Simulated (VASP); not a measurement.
# TePb (rock salt type) in VASP: settings compared

Aim: see how the results for TePb (rock salt type) move with the level of theory and the settings. Levels: PBE, HSE06. Tasks: single point.

All numbers are computed with VASP 6.6.1; they aren't measurements. Logs are shortened: lines on timing, memory, paths and dates and some standing lists are left out, and cuts for length are marked.

## Step 1: The cell of the first run

It takes space group Fm-3m (No. 225, cubic). Conventional cell: a = 6.570 Å, b = 6.570 Å, c = 6.570 Å, α = 90.00°, β = 90.00°, γ = 90.00°. Within 4.3 Å of Pb (site symmetry m-3m) lie 6 Te at 3.29 Å. Te (site symmetry m-3m) has 6 Pb at 3.29 Å within 4.3 Å.

## Step 2: Single point, PBE

File INCAR:

```
SYSTEM = TePb
PREC = Accurate ; ENCUT = 520
EDIFF = 1E-6 ; ISMEAR = -1
SIGMA = 0.1 ; LREAL = .FALSE.
LASPH = .TRUE. ; NELM = 60
ALGO = Normal ; ISIF = 2
LWAVE = .FALSE. ; LCHARG = .FALSE.
GGA = PE ; NBANDS = 17
```

File KPOINTS:

```
regular mesh
0
G
  8 8 8
  0 0 0
```

File POSCAR:

```
TePb
1.0
    0.0000000000      3.2850000000      3.2850000000
    3.2850000000      0.0000000000      3.2850000000
    3.2850000000      3.2850000000      0.0000000000
Pb Te
1 1
Direct
    0.0000000000      0.0000000000      0.0000000000
    0.5000000000      0.5000000000      0.5000000000
```

Potentials or basis: VASP PAW PBE potentials, release 64 (Pb_d, Te).

The run is started by

```bash
$ cat potpaw_PBE.64/Pb_d/POTCAR potpaw_PBE.64/Te/POTCAR > POTCAR
$ mpirun -np 1 vasp_std > vasp.out
```

OUTCAR:

```text
SYSTEM = TePb
   PREC = Accurate
   ENCUT = 520
   EDIFF = 1E-6
   ISMEAR = -1
   LREAL = .FALSE.
   LASPH = .TRUE.
   NELM = 60
   ISIF = 2
   GGA = PE

 ion  position               nearest neighbor table
   1  0.000  0.000  0.000-   2 3.29   2 3.29   2 3.29   2 3.29   2 3.29   2 3.29
   2  0.500  0.500  0.500-   1 3.29   1 3.29   1 3.29   1 3.29   1 3.29   1 3.29

  LATTYP: Found a face centered cubic cell.
 ALAT       =     6.5700000000

  Lattice vectors:

 A1 = (   0.0000000000,   3.2850000000,   3.2850000000)
 A2 = (   3.2850000000,   0.0000000000,   3.2850000000)
 A3 = (   3.2850000000,   3.2850000000,   0.0000000000)

Analysis of symmetry for initial positions (statically):
=====================================================================
 Subroutine PRICEL returns:
 Original cell was already a primitive cell.

 Routine SETGRP: Setting up the symmetry group for a
 face centered cubic supercell.

 Subroutine GETGRP returns: Found 48 space group operations
 (whereof 48 operations were pure point group operations)
 out of a pool of 48 trial point group operations.

The static configuration has the point symmetry O_h .

Analysis of symmetry for dynamics (positions and initial velocities):
=====================================================================
 Subroutine PRICEL returns:
 Original cell was already a primitive cell.

 Routine SETGRP: Setting up the symmetry group for a
 face centered cubic supercell.

 Subroutine GETGRP returns: Found 48 space group operations
 (whereof 48 operations were pure point group operations)
 out of a pool of 48 trial point group operations.

The dynamic configuration has the point symmetry O_h .

 Subroutine INISYM returns: Found 48 space group operations
 (whereof 48 operations are pure point group operations),
 and found     1 'primitive' translations

----------------------------------------------------------------------------------------

                                     Primitive cell

  volume of cell :      70.8983

  direct lattice vectors                    reciprocal lattice vectors
     0.000000000  3.285000000  3.285000000    -0.152207002  0.152207002  0.152207002
     3.285000000  0.000000000  3.285000000     0.152207002 -0.152207002  0.152207002
     3.285000000  3.285000000  0.000000000     0.152207002  0.152207002 -0.152207002

  length of vectors
     4.645691552  4.645691552  4.645691552     0.263630260  0.263630260  0.263630260

  position of ions in fractional coordinates (direct lattice)
     0.000000000  0.000000000  0.000000000
     0.500000000  0.500000000  0.500000000

  ion indices of the primitive-cell ions
   primitive index   ion index
                 1           1
                 2           2

----------------------------------------------------------------------------------------

 KPOINTS: regular mesh

Automatic generation of k-mesh.
 Grid dimensions read from file:
 generate k-points for:    8    8    8

 Generating k-lattice:

  Cartesian coordinates                     Fractional coordinates (reciprocal lattice)
    -0.019025875  0.019025875  0.019025875     0.125000000  0.000000000  0.000000000
     0.019025875 -0.019025875  0.019025875     0.000000000  0.125000000  0.000000000
     0.019025875  0.019025875 -0.019025875     0.000000000  0.000000000  0.125000000

  Length of vectors
     0.032953782  0.032953782  0.032953782

  Shift w.r.t. Gamma in fractional coordinates (k-lattice)
     0.000000000  0.000000000  0.000000000

 Subroutine IBZKPT returns following result:
 ===========================================

 Found     29 irreducible k-points:

 Following reciprocal coordinates:
            Coordinates               Weight
  0.000000  0.000000  0.000000      1.000000
  0.125000  0.000000  0.000000      8.000000
  0.250000  0.000000  0.000000      8.000000
  0.375000  0.000000  0.000000      8.000000
  0.500000  0.000000  0.000000      4.000000
  0.125000  0.125000  0.000000      6.000000
[... 16 lines left out ...]
  0.500000  0.250000  0.125000     48.000000
 -0.375000  0.250000  0.125000     24.000000
 [... further k-points ...]
   k-points           NKPTS =     29   k-points in BZ     NKDIM =     29   number of bands    NBANDS=     17
   number of dos      NEDOS =    301   number of ions     NIONS =      2
   total plane-waves  NPLWV =  46656
   dimension x,y,z NGX =    36 NGY =   36 NGZ =   36
   dimension x,y,z NGXF=    72 NGYF=   72 NGZF=   72
   ions per type =               1   1
   NGX,Y,Z   is equivalent  to a cutoff of  12.88, 12.88, 12.88 a.u.
   NGXF,Y,Z  is equivalent  to a cutoff of  25.77, 25.77, 25.77 a.u.
 SYSTEM =  TePb
   PREC   = accura    normal or accurate (medium, high low for compatibility)
   ISTART =      0    job   : 0-new  1-cont  2-samecut
   ICHARG =      2    charge: 1-file 2-atom 10-const
   ISPIN  =      1    spin polarized calculation?
   LNONCOLLINEAR =      F non collinear calculations
   LSORBIT =      F    spin-orbit coupling
   LASPH  =      T    aspherical Exc in radial PAW
   ENCUT  =  520.0 eV  38.22 Ry    6.18 a.u.   8.64  8.64  8.64*2*pi/ulx,y,z
   NELM   =     60;   NELMIN=  2; NELMDL= -5     # of ELM steps
   EDIFF  = 0.1E-05   stopping-criterion for ELM
   LREAL  =      F    real-space projection
   EDIFFG = 0.1E-04   stopping-criterion for IOM
   NSW    =      0    number of steps for IOM
   IBRION =     -1    ionic relax: 0-MD 1-quasi-New 2-CG
   NFREE  =      0    steps in history (QN), initial steepest desc. (CG)
   ISIF   =      2    stress and relaxation
   ISYM   =      2    0-nonsym 1-usesym 2-fastsym
   POTIM  = 0.5000    time-step for ionic-motion
   TEBEG  =    0.0;   TEEND  =   0.0 temperature during run
   PSTRESS=    0.0 pullay stress
   NELECT =      20.0000    total number of electrons
   NUPDOWN=      -1.0000    fix difference up-down
   EMIN   =  10.00;   EMAX   =-10.00  energy-range for DOS
   EFERMI =   0.00;   METHOD = LEGACY
   ISMEAR =    -1;   SIGMA  =   0.10  broadening in eV -4-tet -1-fermi 0-gaus
   EFERMI_NEDOS =   21; number of points for ismear=-14 and -15
   IALGO  =     38    algorithm
   IMIX   =      4    mixing-type and parameters
     AMIX     =   0.40;   BMIX     =  1.00
     AMIX_MAG =   1.60;   BMIX_MAG =  1.00
  volume/ion in A,a.u.               =      35.45       239.22
  Fermi-wavevector in a.u.,A,eV,Ry     =   1.073675  2.028951 15.684493  1.152778
  Thomas-Fermi vector in A             =   2.209481
   LORBIT       =      0    0 simple, 1 ext, 2 COOP (PROOUT), +10 PAW based schemes
   GGA     = PE    functional components
   LHFCALC =     F    Hartree Fock is set to
   AEXX    =    0.0000 exact exchange contribution
   IVDW    =     0    specifies the selected vdW correction
   LEPSILON=     F    determine dielectric tensor
   LRPA    =     F    only Hartree local field effects (RPA)
 non-spin polarized calculation
  energy-cutoff  :      520.00
  volume of cell :       70.90
 maximum number of plane-waves:      1926
   NGX = 17   NGY = 17   NGZ = 17

 number of electron      19.9999999 magnetization

 Free energy of the ion-electron system (eV)
  ---------------------------------------------------
  ext. energy  EPLUGINS =         0.00000000
  ---------------------------------------------------
  free energy    TOTEN  =        -7.52308290 eV

  energy without entropy =       -7.52245137  energy(sigma->0) =       -7.52276714

 E-fermi :   5.4698     XC(G=0):  -9.0782

 val. band max:        4.9905713684   @ k =   0.5000   0.0000   0.0000
 cond. band min:       5.8236674710   @ k =   0.5000   0.0000   0.0000
 fundamental gap:      0.8330961026
 Fermi energy:         5.4698182137

 k-point     1 :       0.0000    0.0000    0.0000
  band No.  band energies     occupation
      1     -11.6508      2.00000
      2     -11.6508      2.00000
      3     -11.6451      2.00000
      4     -11.6451      2.00000
      5     -11.6451      2.00000
      6      -6.6209      2.00000
[... 9 lines left out ...]
     16      10.9063      0.00000
     17      12.4191      0.00000

 k-point     2 :       0.1250    0.0000    0.0000
  band No.  band energies     occupation
      1     -11.6522      2.00000
      2     -11.6522      2.00000
      3     -11.6448      2.00000
      4     -11.6433      2.00000
      5     -11.6433      2.00000
      6      -6.4964      2.00000
[... 9 lines left out ...]
     16      11.1872      0.00000
     17      13.3250      0.00000

 k-point     3 :       0.2500    0.0000    0.0000
  band No.  band energies     occupation
      1     -11.6563      2.00000
      2     -11.6563      2.00000
      3     -11.6439      2.00000
      4     -11.6383      2.00000
      5     -11.6383      2.00000
      6      -6.1397      2.00000
[... 9 lines left out ...]
     16      11.9580      0.00000
     17      15.0725      0.00000

 k-point     4 :       0.3750    0.0000    0.0000
  band No.  band energies     occupation
      1     -11.6606      2.00000
      2     -11.6606      2.00000
      3     -11.6431      2.00000
      4     -11.6331      2.00000
      5     -11.6331      2.00000
      6      -5.6334      2.00000
[... 9 lines left out ...]
     16      13.1409      0.00000
     17      15.4967      0.00000
[... 343 lines left out ...]
      1     -11.6674      2.00000
      2     -11.6516      2.00000
      3     -11.6459      2.00000
      4     -11.6352      2.00000
      5     -11.6340      2.00000
      6      -5.8499      2.00000
[... 9 lines left out ...]
     16      13.5749      0.00000
     17      13.9724      0.00000

 k-point    23 :       0.5000    0.2500    0.1250
  band No.  band energies     occupation
      1     -11.6715      2.00000
      2     -11.6549      2.00000
      3     -11.6428      2.00000
      4     -11.6338      2.00000
      5     -11.6307      2.00000
      6      -5.4071      2.00000
[... 9 lines left out ...]
     16      13.8959      0.00000
     17      14.9249      0.00000

 k-point    24 :      -0.3750    0.2500    0.1250
  band No.  band energies     occupation
      1     -11.6728      2.00000
      2     -11.6567      2.00000
      3     -11.6398      2.00000
      4     -11.6354      2.00000
      5     -11.6289      2.00000
      6      -5.1501      2.00000
[... 9 lines left out ...]
     16      14.7748      0.00000
     17      15.0523      0.00000

 [... further k-points ...]

------------------------ aborting loop because EDIFF is reached ----------------------------------------

  FORCE on cell =-STRESS in cart. coord.  units (eV):
  Direction    XX          YY          ZZ          XY          YZ          ZX
  --------------------------------------------------------------------------------------
  -------------------------------------------------------------------------------------
  Total       -0.0282598     -0.0282598     -0.0282598     -0.0000000      0.0000000      0.0000000
  in kB       -0.6386216     -0.6386216     -0.6386216     -0.0000000      0.0000000      0.0000000
  external PRESSURE =      -0.6386216 kB  Pullay stress =       0.0000000 kB

 VOLUME and BASIS-vectors are now :
 -----------------------------------------------------------------------------
  energy-cutoff  :      520.00
  volume of cell :       70.90
      direct lattice vectors                 reciprocal lattice vectors
     0.000000000  3.285000000  3.285000000    -0.152207002  0.152207002  0.152207002
     3.285000000  0.000000000  3.285000000     0.152207002 -0.152207002  0.152207002
     3.285000000  3.285000000  0.000000000     0.152207002  0.152207002 -0.152207002

 POSITION                                       TOTAL-FORCE (eV/Angst)
 -----------------------------------------------------------------------------------
      0.00000      0.00000      0.00000        -0.000000      0.000000     -0.000000
      3.28500      3.28500      3.28500         0.000000      0.000000      0.000000
 -----------------------------------------------------------------------------------
    total drift:                               -0.000000      0.000000      0.000000

  FREE ENERGIE OF THE ION-ELECTRON SYSTEM (eV)
  ---------------------------------------------------
  free  energy   TOTEN  =        -7.5230829023 eV

  energy  without entropy=       -7.5224513710  energy(sigma->0) =       -7.52276714
```

Wall time 23 s (1 thread of Intel Xeon Platinum 8488C (Sapphire Rapids), shared host); peak memory 0.21 GiB.

Results:

| Quantity | Value |
| --- | --- |
| Free energy | -7.5231 eV |
| Pressure | -0.1 GPa |
| Band gap on the k mesh | 0.83 eV |

Levels at points of the mesh, in eV from the valence-band top:
```csv
k point,band 6,band 7,band 8,band 9,band 10,band 11,band 12,band 13,band 14,band 15
"(0.00, 0.00, 0.00)",-11.61,-5.71,-1.15,-1.15,-1.15,4.03,4.03,4.03,5.92,5.92
"(0.50, 0.00, 0.00)",-10.30,-8.33,-0.73,-0.73,0.00,0.83,1.40,1.40,8.34,9.14
"(0.50, 0.50, 0.00)",-10.10,-7.21,-4.11,-2.51,-2.51,3.51,5.30,5.30,6.43,10.00
```

Caveat: spin-orbit coupling is left out, which moves the levels of the heavy elements.

## Step 3: Single point, PBE

File INCAR:

```
  PREC = Accurate
  ENCUT = 520
  EDIFF = 1E-6
  ISMEAR = -1
  SIGMA = 0.1
  LREAL = F
  LASPH = T
  NELM = 80
  ALGO = Normal
  ISIF = 2
  LWAVE = F
  LCHARG = F
  GGA = PE
  NBANDS = 17
```

File KPOINTS:

```
Automatic mesh
0
Gamma
  8 8 8
```

POSCAR, as its differences from that of step 2:

```diff
@@ -8,3 +8,3 @@
 Direct
-    0.0000000000      0.0000000000      0.0000000000
+   -0.0030441400      0.0030441400      0.0030441400
     0.5000000000      0.5000000000      0.5000000000
```

Potentials or basis: VASP PAW PBE potentials, release 64 (Pb_d, Te).

The run is started by

```bash
$ cat potpaw_PBE.64/Pb_d/POTCAR potpaw_PBE.64/Te/POTCAR > POTCAR
$ mpirun -np 1 vasp_std > vasp.out
```

Wall time 41 s (1 thread of Intel Xeon Platinum 8488C (Sapphire Rapids), shared host); peak memory 0.24 GiB.

Results (log left out):

```
Free energy            : -7.5231 eV
Pressure               : -0.1 GPa
Band gap on the k mesh : 0.83 eV
```

Forces on the atoms (eV/Å):
```
Pb  -0.003  0.000  0.000
Te   0.003  0.000  0.000
```

Levels at points of the mesh, in eV from the valence-band top:
```csv
k point,band 7,band 8,band 9,band 10,band 11,band 12,band 13,band 14
"(0.00, 0.00, 0.00)",-5.71,-1.15,-1.15,-1.15,4.02,4.02,4.03,5.92
"(0.50, 0.00, 0.00)",-8.33,-0.73,-0.73,0.00,0.83,1.40,1.40,8.34
"(0.50, 0.50, 0.00)",-7.21,-4.11,-2.51,-2.51,3.51,5.31,5.31,6.43
"(0.00, 0.50, 0.50)",-7.21,-4.11,-2.51,-2.51,3.51,5.30,5.30,6.43
```

Caveat: spin-orbit coupling is left out, which moves the levels of the heavy elements.

## Step 4: Single point, PBE, non-collinear spin, zero start, spin-orbit coupling

File INCAR:

```
PREC     = Accurate       # precision mode
ENCUT    = 520            # plane-wave cutoff, eV
EDIFF    = 1E-7           # SCF threshold, eV
ISMEAR   = -1             # smearing method
SIGMA    = 0.02           # smearing width, eV
LREAL    = F              # projectors in reciprocal space
LASPH    = T              # aspherical terms in the spheres
NELM     = 150            # most SCF steps
ALGO     = Normal         # electronic algorithm
ISIF     = 2              # what is computed and relaxed
LWAVE    = F              # write WAVECAR
LCHARG   = F              # write CHGCAR
LNONCOLLINEAR= T              # non-collinear magnetism
MAGMOM   = 0 0 0 0 0 0    # initial moments
LORBIT   = 11             # projections on sites
LSORBIT  = T              # spin-orbit coupling
GGA_COMPAT= F            
LORBMOM  = T            
GGA      = PE             # functional
NBANDS   = 32             # bands
```

File KPOINTS:

```
regular mesh
0
Gamma
  6 6 6
```

POSCAR, as its differences from that of step 3:

```diff
@@ -8,3 +8,3 @@
 Direct
-   -0.0030441400      0.0030441400      0.0030441400
+    0.0000000000      0.0000000000      0.0000000000
     0.5000000000      0.5000000000      0.5000000000
```

The run is started by

```bash
$ cat potpaw_PBE.64/Pb_d/POTCAR potpaw_PBE.64/Te/POTCAR > POTCAR
$ mpirun -np 1 vasp_ncl > vasp.out
```

Run time: 78 s. Hardware: 1 thread of Intel Xeon Platinum 8488C (Sapphire Rapids), shared host; peak memory 0.41 GiB.

It converged, with:

```yaml
Free_energy: -8.0475 eV
Pressure: 0.0 GPa
Net_moment: 0.00 μB per cell
Valence_electrons_inside_the_program's_atomic_spheres: Pb 11.86; Te 3.37
```

Moments on the atoms (μB; x, y, z):
```
Pb  0.00 0.00 0.00
Te  0.00 0.00 0.00
```

(Continued in part 2 of 2.)
